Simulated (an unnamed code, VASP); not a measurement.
**Two plane-wave programs on Bi2S3**

The input INCAR:

```
SYSTEM = Bi2S3
PREC     = Accurate       ! precision mode
ENCUT    = 520            ! plane-wave cutoff, eV
EDIFF    = 1E-8           ! SCF threshold, eV
ISMEAR   = -1             ! smearing method
SIGMA    = 0.02           ! smearing width, eV
LREAL    = Auto         
LASPH    = .True.         ! aspherical terms in the spheres
NELM     = 60             ! most SCF steps
ALGO     = Normal         ! electronic algorithm
ISIF     = 2              ! what is computed and relaxed
LWAVE    = .False.        ! write WAVECAR
LCHARG   = .False.        ! write CHGCAR
GGA      = PE             ! functional
LEFG     = .True.       
NBANDS   = 112            ! bands
KPAR     = 4
```

Contents of KPOINTS:

```
Automatic mesh
0
Gamma
  3 7 3
  0 0 0
```

Contents of POSCAR:

```
Bi2S3
1.0
   11.3160000000      0.0000000000      0.0000000000
    0.0000000000      3.9709000000      0.0000000000
    0.0000000000      0.0000000000     11.1780000000
Bi S
8 12
Direct
    0.4833900000      0.2500000000      0.3258100000
    0.0166100000      0.7500000000      0.8258100000
    0.9833900000      0.2500000000      0.1741900000
    0.5166100000      0.7500000000      0.6741900000
    0.3406900000      0.7500000000      0.0342900000
    0.1593100000      0.2500000000      0.5342900000
    0.8406900000      0.7500000000      0.4657100000
    0.6593100000      0.2500000000      0.9657100000
    0.2854000000      0.2500000000      0.1941000000
    0.2146000000      0.7500000000      0.6941000000
    0.7854000000      0.2500000000      0.3059000000
    0.7146000000      0.7500000000      0.8059000000
    0.5500000000      0.7500000000      0.1284000000
    0.9500000000      0.2500000000      0.6284000000
    0.0500000000      0.7500000000      0.3716000000
    0.4500000000      0.2500000000      0.8716000000
    0.3756000000      0.7500000000      0.4423000000
    0.1244000000      0.2500000000      0.9423000000
    0.8756000000      0.7500000000      0.0577000000
    0.6244000000      0.2500000000      0.5577000000
```

Input for the unnamed code:

```yaml
crystal:
  lattice:
    - [11.316, 0.0, 0.0]
    - [0.0, 3.9709, 0.0]
    - [0.0, 0.0, 11.178]
  atoms:
    - { symbol: Bi, position: [0.48339, 0.25, 0.32581] }
    - { symbol: Bi, position: [0.01661, 0.75, 0.82581] }
    - { symbol: Bi, position: [0.98339, 0.25, 0.17419] }
    - { symbol: Bi, position: [0.51661, 0.75, 0.67419] }
    - { symbol: Bi, position: [0.34069, 0.75, 0.03429] }
    - { symbol: Bi, position: [0.15931, 0.25, 0.53429] }
    - { symbol: Bi, position: [0.84069, 0.75, 0.46571] }
    - { symbol: Bi, position: [0.65931, 0.25, 0.96571] }
    - { symbol: S, position: [0.2854, 0.25, 0.1941] }
    - { symbol: S, position: [0.2146, 0.75, 0.6941] }
    - { symbol: S, position: [0.7854, 0.25, 0.3059] }
    - { symbol: S, position: [0.7146, 0.75, 0.8059] }
    - { symbol: S, position: [0.55, 0.75, 0.1284] }
    - { symbol: S, position: [0.95, 0.25, 0.6284] }
    - { symbol: S, position: [0.05, 0.75, 0.3716] }
    - { symbol: S, position: [0.45, 0.25, 0.8716] }
    - { symbol: S, position: [0.3756, 0.75, 0.4423] }
    - { symbol: S, position: [0.1244, 0.25, 0.9423] }
    - { symbol: S, position: [0.8756, 0.75, 0.0577] }
    - { symbol: S, position: [0.6244, 0.25, 0.5577] }
kpoints:
  mp_grid: { grid: [3, 7, 3] }
scf:
  occupations: { method: fermi_dirac, width: 0.02 }
hamiltonian:
  xc: pbe
  pseudopotentials: { kind: paw }
output:
  forces: true
  stress: true
  populations: true
  efg:
    quadrupole_moments_barn: { Bi: -0.516, S: -0.0694 }
    contact_densities: true
```

Alike in both runs: task electric field gradients; functional PBE; k mesh 3 × 7 × 3; occupations fermi-dirac, width 0.02 eV; no spin polarisation.

|  | VASP | unnamed code |
| --- | --- | --- |
| version | VASP 6.6.1 | unnamed code |
| potentials or method | VASP PAW PBE potentials, release 64 (Bi_d, S) | plane-wave PAW, scalar-relativistic |
| plane-wave cutoff (eV) | 520 | 420 |
| valence electrons in the cell | 192 | 192 |

The unnamed code gave:

| Item | Value |
| --- | --- |
| gap on the k mesh at the Fermi level (eV) | 1.43 |
| pressure (GPa) | 2.3 |
| traceless stress, the component that is largest in VASP (GPa) | -0.44 |
| rms of the force components (eV/Å) | 0.116 |
| size of Vzz on the site where it differs most (V/Å²) | 112.3 |

What did VASP give for the same quantities?

gap on the k mesh at the Fermi level (eV): 1.44; pressure (GPa): 2.2; traceless stress, the component that is largest in VASP (GPa): -0.43; rms of the force components (eV/Å): 0.112; size of Vzz on the site where it differs most (V/Å²): 107.6.

Atom by atom the forces differ by 0.006 eV/Å (rms over components).

Spin-orbit coupling is off throughout.

Time and hardware:

- unnamed code: 95 s of wall time on 2 threads of an Arm Neoverse N1, started by `dft run input.yaml --threads 2 --pin off --max-ram 5120MiB --backend cpu --events-out ev --progress --plain --runs-dir out`.

Each time is that of a single run on a host shared with other jobs, which can slow it. A run may also have computed things that aren't shown. The unnamed code was a development build.
